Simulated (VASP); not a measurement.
Nb:

```
Nb
1.0
    -1.66395    1.66395    1.66395
     1.66395   -1.66395    1.66395
     1.66395    1.66395   -1.66395
Nb
1
Direct
  0.00000 0.00000 0.00000
```

* Program: VASP 6.6.1
* Task: relaxation of cell and atoms
* Functional: PBEsol
* Potentials or basis: VASP PAW PBE potentials, release 64 (Nb_sv)
* Cutoff: 500 eV
* k mesh: 14 × 14 × 14
* Occupations: fermi-dirac, width 0.1 eV
* Spin: no spin polarisation

At the start: pressure -8.3 GPa; volume 18.43 Å³/atom.

Task: Where does the relaxation end?

Result: Over 7 steps the energy falls by 24.5 meV/atom and the volume is 17.52 Å³/atom (-4.9 %); space group Im-3m (No. 229, to 0.1 Å) before and after.

The path:
| step | energy change (eV) | largest force (eV/Å) | pressure (GPa) | volume (Å³) |
| --- | --- | --- | --- | --- |
| 1 | 0.0000 | 0.0000 | -8.32 | 18.43 |
| 2 | 0.0613 | 0.0000 | 19.27 | 15.99 |
| 3 | -0.0244 | 0.0000 | -0.25 | 17.55 |
| 4 | -0.0245 | 0.0000 | -0.02 | 17.52 |
| 5 | -0.0245 | 0.0000 | 0.16 | 17.51 |
| 6 | -0.0244 | 0.0000 | -0.24 | 17.54 |
| 7 | -0.0245 | 0.0000 | 0.00 | 17.52 |

Final structure:
```
CELL_PARAMETERS angstrom
-1.63619 1.63619 1.63619
1.63619 -1.63619 1.63619
1.63619 1.63619 -1.63619
ATOMIC_POSITIONS crystal
Nb 0.00000 0.00000 0.00000
```

Caveat: the PAW data sets were made with another functional, which shifts forces and pressure a little.

Time and hardware: the PBEsol cell relaxation behind this took 53 s of wall time on one MPI rank of Intel Xeon 8481C. Launch command: `mpirun -np 1 vasp_std > vasp.out`. The host was shared with other jobs.
